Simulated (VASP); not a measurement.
Runs of VASP 6.6.1 on Si2HF. The cell holds a slab with vacuum, 4 atoms: a = 3.893 Å, b = 3.893 Å, c = 31.052 Å, α = 90.00°, β = 90.00°, γ = 120.00°. 

```csv
level,potentials or basis,k mesh,smearing,gap on the mesh (eV),largest force (eV/Å)
LDA,"VASP PAW LDA potentials, release 64 (Si, H, F)",6 × 6 × 1,gaussian 0.01 eV,1.54,0.35
PBEsol,"VASP PAW PBE potentials, release 64 (Si, H, F)",6 × 6 × 1,gaussian 0.5 eV,1.57,0.54
PBEsol,"VASP PAW PBE potentials, release 64 (Si, H, F)","6 × 6 × 1, shifted",gaussian 0.01 eV,1.57,0.54
PBEsol,"VASP PAW PBE potentials, release 64 (Si, H, F)",6 × 6 × 1,gaussian 0.01 eV,1.57,0.54
PBEsol,"VASP PAW PBE potentials, release 64 (Si, H, F)",2 × 2 × 1,gaussian 0.01 eV,(a),0.91
```

Alike in all rows: task single point; no spin polarisation; cell as given; cutoff (eV) 520.

Question: Fill in the values left out.

Answer: (a) 1.48.

Caveats: some runs use coarse meshes; the PAW data sets were made with another functional, which shifts forces and pressure a little (at least some runs); so wide a smearing shifts energies and pressures (at least some runs).

A k mesh can miss the band edges.

Wall time of the runs with 4 atoms in the input: PBEsol single point (4 runs), 66 s to 2.1 min each on one MPI rank of Intel Xeon 8481C; LDA single point, 2.6 min on one MPI rank of Intel Xeon (Emerald Rapids). Launch command: `mpirun -np 1 vasp_std > vasp.out`. Each time covers all that its run computed. The hosts were shared, so the times are rough.
